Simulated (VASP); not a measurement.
# Cu in VASP: notebook

Runs on Cu. Level: LDA. Tasks: single point.

Program: VASP 6.6.1. These are calculated values, not measurements. Logs are shortened: lines on timing, memory, paths and dates and some standing lists are left out, and cuts for length are marked.

**1. The cell of the first run**

The cell holds a slab with vacuum, 6 atoms: a = 2.504 Å, b = 2.504 Å, c = 24.576 Å, α = 90.00°, β = 90.00°, γ = 120.00°.

**2. Single point, LDA**

Contents of INCAR:

```
  PREC = Accurate
  ENCUT = 520
  EDIFF = 1E-6
  ISMEAR = 1
  SIGMA = 0.5
  LREAL = False
  LASPH = True
  NELM = 60
  ALGO = Normal
  ISIF = 2
  LWAVE = False
  LCHARG = False
  GGA = CA
  NBANDS = 42
```

Contents of KPOINTS:

```
Automatic mesh
0
Gamma
  10 10 1
```

Contents of POSCAR:

```
Cu
1.0
    2.5036600000      0.0000000000      0.0000000000
   -1.2518300000      2.1682300000      0.0000000000
    0.0000000000      0.0000000000     24.5755900000
Cu
6
Direct
    0.0000000000      0.0000000000      0.3737600000
    0.6666666667      0.3333333333      0.2896100000
    0.3333333333      0.6666666667      0.4579900000
    0.0000000000      0.0000000000      0.6262400000
    0.6666666667      0.3333333333      0.5420100000
    0.3333333333      0.6666666667      0.7103900000
```

Potentials or basis: VASP PAW LDA potentials, release 64 (Cu).

Launch:

```console
$ cat potpaw_LDA.64/Cu/POTCAR > POTCAR
$ mpirun -np 1 vasp_std > vasp.out
```

OUTCAR:

```text
PREC = Accurate
   ENCUT = 520
   EDIFF = 1E-6
   ISMEAR = 1
   LREAL = False
   LASPH = True
   NELM = 60
   ISIF = 2
   GGA = CA

 ion  position               nearest neighbor table
   1  0.000  0.000  0.374-   2 2.52   2 2.52   2 2.52   3 2.52   3 2.52   3 2.52
   2  0.667  0.333  0.290-   1 2.52   1 2.52   1 2.52
   3  0.333  0.667  0.458-   5 2.52   5 2.52   5 2.52   1 2.52   1 2.52   1 2.52
   4  0.000  0.000  0.626-   6 2.52   6 2.52   6 2.52   5 2.52   5 2.52   5 2.52
   5  0.667  0.333  0.542-   3 2.52   3 2.52   3 2.52   4 2.52   4 2.52   4 2.52
   6  0.333  0.667  0.710-   4 2.52   4 2.52   4 2.52

  LATTYP: Found a hexagonal cell.
 ALAT       =     2.5036600000
 C/A-ratio  =     9.8158655728

  Lattice vectors:

 A1 = (   2.5036600000,   0.0000000000,   0.0000000000)
 A2 = (  -1.2518300000,   2.1682300000,   0.0000000000)
 A3 = (   0.0000000000,   0.0000000000,  24.5755900000)

Analysis of symmetry for initial positions (statically):
=====================================================================
 Subroutine PRICEL returns:
 Original cell was already a primitive cell.

 Routine SETGRP: Setting up the symmetry group for a
 hexagonal supercell.

 Subroutine GETGRP returns: Found 12 space group operations
 (whereof 12 operations were pure point group operations)
 out of a pool of 24 trial point group operations.

The static configuration has the point symmetry D_3d.

Analysis of symmetry for dynamics (positions and initial velocities):
=====================================================================
 Subroutine PRICEL returns:
 Original cell was already a primitive cell.

 Routine SETGRP: Setting up the symmetry group for a
 hexagonal supercell.

 Subroutine GETGRP returns: Found 12 space group operations
 (whereof 12 operations were pure point group operations)
 out of a pool of 24 trial point group operations.

The dynamic configuration has the point symmetry D_3d.

 Subroutine INISYM returns: Found 12 space group operations
 (whereof 12 operations are pure point group operations),
 and found     1 'primitive' translations

----------------------------------------------------------------------------------------

                                     Primitive cell

  volume of cell :     133.4089

  direct lattice vectors                    reciprocal lattice vectors
     2.503660000  0.000000000  0.000000000     0.399415256  0.230602842  0.000000000
    -1.251830000  2.168230000  0.000000000     0.000000000  0.461205684  0.000000000
     0.000000000  0.000000000 24.575590000     0.000000000  0.000000000  0.040690783

  length of vectors
     2.503660000  2.503657261 24.575590000     0.461205179  0.461205684  0.040690783

  position of ions in fractional coordinates (direct lattice)
     0.000000000  0.000000000  0.373760000
     0.666666667  0.333333333  0.289610000
     0.333333333  0.666666667  0.457990000
     0.000000000  0.000000000  0.626240000
     0.666666667  0.333333333  0.542010000
     0.333333333  0.666666667  0.710390000

  ion indices of the primitive-cell ions
   primitive index   ion index
                 1           1
                 2           2
                 3           3
                 4           4
                 5           5
                 6           6

----------------------------------------------------------------------------------------

 KPOINTS: Automatic mesh

Automatic generation of k-mesh.
 Grid dimensions read from file:
 generate k-points for:   10   10    1

 Generating k-lattice:

  Cartesian coordinates                     Fractional coordinates (reciprocal lattice)
     0.039941526  0.023060284  0.000000000     0.100000000  0.000000000  0.000000000
     0.000000000  0.046120568  0.000000000     0.000000000  0.100000000  0.000000000
     0.000000000  0.000000000  0.040690783     0.000000000  0.000000000  1.000000000

  Length of vectors
     0.046120518  0.046120568  0.040690783

  Shift w.r.t. Gamma in fractional coordinates (k-lattice)
     0.000000000  0.000000000  0.000000000

 Subroutine IBZKPT returns following result:
 ===========================================

 Found     14 irreducible k-points:

 Following reciprocal coordinates:
            Coordinates               Weight
  0.000000  0.000000  0.000000      1.000000
  0.100000 -0.000000  0.000000      6.000000
  0.200000 -0.000000  0.000000      6.000000
  0.300000  0.000000  0.000000      6.000000
  0.400000 -0.000000  0.000000      6.000000
  0.500000  0.000000  0.000000      3.000000
  0.100000  0.100000  0.000000      6.000000
  0.200000  0.100000  0.000000     12.000000
  0.300000  0.100000  0.000000     12.000000
  0.400000  0.100000  0.000000     12.000000
  0.200000  0.200000  0.000000      6.000000
  0.300000  0.200000  0.000000     12.000000
  0.400000  0.200000  0.000000      6.000000
  0.300000  0.300000  0.000000      6.000000
   k-points           NKPTS =     14   k-points in BZ     NKDIM =     14   number of bands    NBANDS=     42
   number of dos      NEDOS =    301   number of ions     NIONS =      6
   total plane-waves  NPLWV =  76800
   dimension x,y,z NGX =    20 NGY =   20 NGZ =  192
   dimension x,y,z NGXF=    40 NGYF=   40 NGZF=  384
   ions per type =               6
   NGX,Y,Z   is equivalent  to a cutoff of  13.28, 13.28, 12.99 a.u.
   NGXF,Y,Z  is equivalent  to a cutoff of  26.56, 26.56, 25.98 a.u.
 SYSTEM =  unknown system
   PREC   = accura    normal or accurate (medium, high low for compatibility)
   ISTART =      0    job   : 0-new  1-cont  2-samecut
   ICHARG =      2    charge: 1-file 2-atom 10-const
   ISPIN  =      1    spin polarized calculation?
   LNONCOLLINEAR =      F non collinear calculations
   LSORBIT =      F    spin-orbit coupling
   LASPH  =      T    aspherical Exc in radial PAW
   ENCUT  =  520.0 eV  38.22 Ry    6.18 a.u.   4.66  4.66 45.69*2*pi/ulx,y,z
   NELM   =     60;   NELMIN=  2; NELMDL= -5     # of ELM steps
   EDIFF  = 0.1E-05   stopping-criterion for ELM
   LREAL  =      F    real-space projection
   EDIFFG = 0.1E-04   stopping-criterion for IOM
   NSW    =      0    number of steps for IOM
   IBRION =     -1    ionic relax: 0-MD 1-quasi-New 2-CG
   NFREE  =      0    steps in history (QN), initial steepest desc. (CG)
   ISIF   =      2    stress and relaxation
   ISYM   =      2    0-nonsym 1-usesym 2-fastsym
   POTIM  = 0.5000    time-step for ionic-motion
   TEBEG  =    0.0;   TEEND  =   0.0 temperature during run
   PSTRESS=    0.0 pullay stress
   NELECT =      66.0000    total number of electrons
   NUPDOWN=      -1.0000    fix difference up-down
   EMIN   =  10.00;   EMAX   =-10.00  energy-range for DOS
   EFERMI =   0.00;   METHOD = LEGACY
   ISMEAR =     1;   SIGMA  =   0.50  broadening in eV -4-tet -1-fermi 0-gaus
   EFERMI_NEDOS =   21; number of points for ismear=-14 and -15
   IALGO  =     38    algorithm
   IMIX   =      4    mixing-type and parameters
     AMIX     =   0.40;   BMIX     =  1.00
     AMIX_MAG =   1.60;   BMIX_MAG =  1.00
  volume/ion in A,a.u.               =      22.23       150.05
  Fermi-wavevector in a.u.,A,eV,Ry     =   1.294776  2.446772 22.809412  1.676445
  Thomas-Fermi vector in A             =   2.426337
   LORBIT       =      0    0 simple, 1 ext, 2 COOP (PROOUT), +10 PAW based schemes
   GGA     = CA    functional components
   LHFCALC =     F    Hartree Fock is set to
   AEXX    =    0.0000 exact exchange contribution
   IVDW    =     0    specifies the selected vdW correction
   LEPSILON=     F    determine dielectric tensor
   LRPA    =     F    only Hartree local field effects (RPA)
 non-spin polarized calculation
 Methfessel and Paxton  Order N= 1 SIGMA  =   0.50
  energy-cutoff  :      520.00
  volume of cell :      133.41
 maximum number of plane-waves:      3631
 NGX is ok and might be reduce to    20

 number of electron      66.0000029 magnetization

 Free energy of the ion-electron system (eV)
  ---------------------------------------------------
  ext. energy  EPLUGINS =         0.00000000
  ---------------------------------------------------
  free energy    TOTEN  =       -26.95797961 eV

  energy without entropy =      -26.90737900  energy(sigma->0) =      -26.94111274

 E-fermi :   1.5220     XC(G=0):  -7.5529

 val. band max:        1.3820285457   @ k =   0.3000   0.1000   0.0000
 cond. band min:       1.5580789855   @ k =   0.2000   0.1000   0.0000
 fundamental gap:      0.1760504397
 Fermi energy:         1.5219924524

 k-point     1 :       0.0000    0.0000    0.0000
  band No.  band energies     occupation
      1      -7.9920      2.00000
      2      -7.3480      2.00000
      3      -6.3381      2.00000
      4      -5.1443      2.00000
      5      -4.2453      2.00000
      6      -3.9413      2.00000
[... 34 lines left out ...]
     41       7.5126     -0.00000
     42       9.5274     -0.00000

 k-point     2 :       0.1000   -0.0000    0.0000
  band No.  band energies     occupation
      1      -7.6574      2.00000
      2      -7.0213      2.00000
      3      -6.0256      2.00000
      4      -4.8527      2.00000
      5      -3.9851      2.00000
      6      -3.7193      2.00000
[... 34 lines left out ...]
     41       7.8065     -0.00000
     42       9.8348     -0.00000

 k-point     3 :       0.2000   -0.0000    0.0000
  band No.  band energies     occupation
      1      -6.6945      2.00000
      2      -6.0932      2.00000
      3      -5.1662      2.00000
      4      -4.1043      2.00000
      5      -3.3597      2.00000
      6      -3.1858      2.00000
[... 447 lines left out ...]
      4      -2.9631      2.00000
      5      -2.8651      2.00000
      6      -2.6817      2.00000
[... 34 lines left out ...]
     41       9.5029     -0.00000
     42       9.6313     -0.00000

 k-point    14 :       0.3000    0.3000    0.0000
  band No.  band energies     occupation
      1      -2.8767      2.00000
      2      -2.8747      2.00000
      3      -2.8027      2.00000
      4      -2.7354      2.00000
      5      -2.7163      2.00000
      6      -2.6141      2.00000
[... 34 lines left out ...]
     41       8.2150     -0.00000
     42       8.7929     -0.00000

------------------------ aborting loop because EDIFF is reached ----------------------------------------

  FORCE on cell =-STRESS in cart. coord.  units (eV):
  Direction    XX          YY          ZZ          XY          YZ          ZX
  --------------------------------------------------------------------------------------
  -------------------------------------------------------------------------------------
  Total       -2.9626915     -2.9626829     -2.7153031      0.0000000     -0.0000000      0.0000000
  in kB      -35.5805259    -35.5804222    -32.6095083      0.0000000     -0.0000000      0.0000000
  external PRESSURE =     -34.5901521 kB  Pullay stress =       0.0000000 kB

 VOLUME and BASIS-vectors are now :
 -----------------------------------------------------------------------------
  energy-cutoff  :      520.00
  volume of cell :      133.41
      direct lattice vectors                 reciprocal lattice vectors
     2.503660000  0.000000000  0.000000000     0.399415256  0.230602842  0.000000000
    -1.251830000  2.168230000  0.000000000     0.000000000  0.461205684  0.000000000
     0.000000000  0.000000000 24.575590000     0.000000000  0.000000000  0.040690783

 POSITION                                       TOTAL-FORCE (eV/Angst)
 -----------------------------------------------------------------------------------
      0.00000      0.00000      9.18537        -0.000000     -0.000000      0.027186
      1.25183      0.72274      7.11734         0.000000     -0.000000      0.257013
     -0.00000      1.44549     11.25537        -0.000000     -0.000000     -0.068022
      0.00000      0.00000     15.39022        -0.000000      0.000000     -0.027186
      1.25183      0.72274     13.32022        -0.000000      0.000000      0.068022
     -0.00000      1.44549     17.45825         0.000000      0.000000     -0.257013
 -----------------------------------------------------------------------------------
    total drift:                               -0.000000     -0.000000      0.000000

  FREE ENERGIE OF THE ION-ELECTRON SYSTEM (eV)
  ---------------------------------------------------
  free  energy   TOTEN  =       -26.9579796092 eV

  energy  without entropy=      -26.9073790015  energy(sigma->0) =      -26.94111274
```

Run time: 1.7 min. Hardware: 1 thread of AMD EPYC 9R45 (Zen 5), shared host; peak memory 0.19 GiB.

What came out:

```
Free energy            : -26.9580 eV
Largest force          : 0.257 eV/Å
Band gap on the k mesh : zero (bands 33 and 34 overlap by 4.69 eV)
```

Forces on the atoms (eV/Å):
```
Cu   0.000  0.000  0.027
Cu   0.000  0.000  0.257
Cu   0.000  0.000 -0.068
Cu   0.000  0.000 -0.027
Cu   0.000  0.000  0.068
Cu   0.000  0.000 -0.257
```

Caveat: there is no dipole correction, which matters where the two faces differ.

**3. Single point, LDA**

Contents of INCAR:

```
PREC     = Accurate       # precision mode
ENCUT    = 520            # plane-wave cutoff, eV
EDIFF    = 1E-7           # SCF threshold, eV
ISMEAR   = 1              # smearing method
SIGMA    = 0.3            # smearing width, eV
LREAL    = F              # projectors in reciprocal space
LASPH    = T              # aspherical terms in the spheres
NELM     = 60             # most SCF steps
ALGO     = Normal         # electronic algorithm
ISIF     = 2              # what is computed and relaxed
LWAVE    = F              # write WAVECAR
LCHARG   = F              # write CHGCAR
GGA      = CA             # functional
NBANDS   = 42             # bands
```

KPOINTS is that of step 2.

POSCAR is that of step 2.

Potentials or basis: VASP PAW LDA potentials, release 64 (Cu).

Launch:

```console
$ cat potpaw_LDA.64/Cu/POTCAR > POTCAR
$ mpirun -np 1 vasp_std > vasp.out
```

Run time: 1.8 min. Hardware: 1 thread of AMD EPYC 9R45 (Zen 5), shared host; peak memory 0.19 GiB.

The run converged. Its results:

- Free energy: -26.9406 eV
- Largest force: 0.258 eV/Å
- Band gap on the k mesh: zero (bands 33 and 34 overlap by 4.69 eV)

Forces in eV/Å, atoms in the order of the input:
```
Cu   0.000  0.000  0.040
Cu   0.000  0.000  0.258
Cu   0.000  0.000 -0.060
Cu   0.000  0.000 -0.040
Cu   0.000  0.000  0.060
Cu   0.000  0.000 -0.258
```

Levels at points of the mesh, in eV from the Fermi level:
```
           k point  band 31  band 32  band 33  band 34  band 35  band 36  band 37  band 38
(0.00, 0.00, 0.00)    -1.95    -1.77    -1.77    -1.70    -1.70    -0.99    -0.52     4.40
(0.50, 0.00, 0.00)    -0.54     0.27     0.89     1.26     1.49     1.54     4.31     4.95
```

Caveat: there is no dipole correction, which matters where the two faces differ.

The gap in the log of VASP goes by the Fermi energy; the results here count the filled bands.